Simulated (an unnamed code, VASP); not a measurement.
Ga3Se in VASP and in the unnamed code

```
CELL_PARAMETERS angstrom
4.43246 0.00000 0.00000
0.00000 4.43246 0.00000
0.00000 0.00000 4.43246
ATOMIC_POSITIONS crystal
Ga 0.00000 0.50000 0.50000
Ga 0.50000 0.00000 0.50000
Ga 0.50000 0.50000 0.00000
Se 0.00000 0.00000 0.00000
```

Alike in both runs: task relaxation of cell and atoms; functional PBEsol; k mesh 10 × 10 × 10; occupations gaussian, width 0.1 eV; no spin polarisation.

|  | VASP | unnamed code |
| --- | --- | --- |
| version | VASP 6.6.1 | unnamed code |
| potentials or method | VASP PAW PBE potentials, release 64 (Ga_d, Se) | scalar-relativistic, plane waves, PAW |
| plane-wave cutoff (eV) | 600 | 420 |
| valence electrons in the cell | 45 | 55 |

|  | VASP | unnamed code | unnamed code less VASP |
| --- | --- | --- | --- |
| gap on the k mesh at the Fermi level, each at its own relaxed structure (eV) | none | none | - |
| relaxed volume (Å³/atom) | 19.87 | 19.84 | -0.032 |
| relaxed length of the cell vector where the two differ most in proportion (Å) | 4.299 | 4.297 | -0.0023 |

VASP's potentials were made for PBE, not for PBEsol. A gap of «none» marks a metal or a gap that the smearing closes. VASP's potentials hold 45 valence electrons a cell and the unnamed code's 55, so a difference there can come from the potentials and not from the codes.

Cost of the runs:

|  | VASP | unnamed code |
| --- | --- | --- |
| wall time | not given | 53 s |
| run on | 1 core | 1 thread |
| processor | Intel Xeon 6975P-C (Granite Rapids) | Intel Xeon at 2.7 GHz |
| launch command | `mpirun -np 1 vasp_std > vasp.out` | `dft run input.yaml --threads 1 --pin off --max-ram 2560MiB --backend cpu --events-out ev --progress --plain --runs-dir out` |

Each time is that of a single run on a host shared with other jobs, which can slow it. The unnamed code's time covers its whole relaxation, of 6 steps. The unnamed code was a development build.
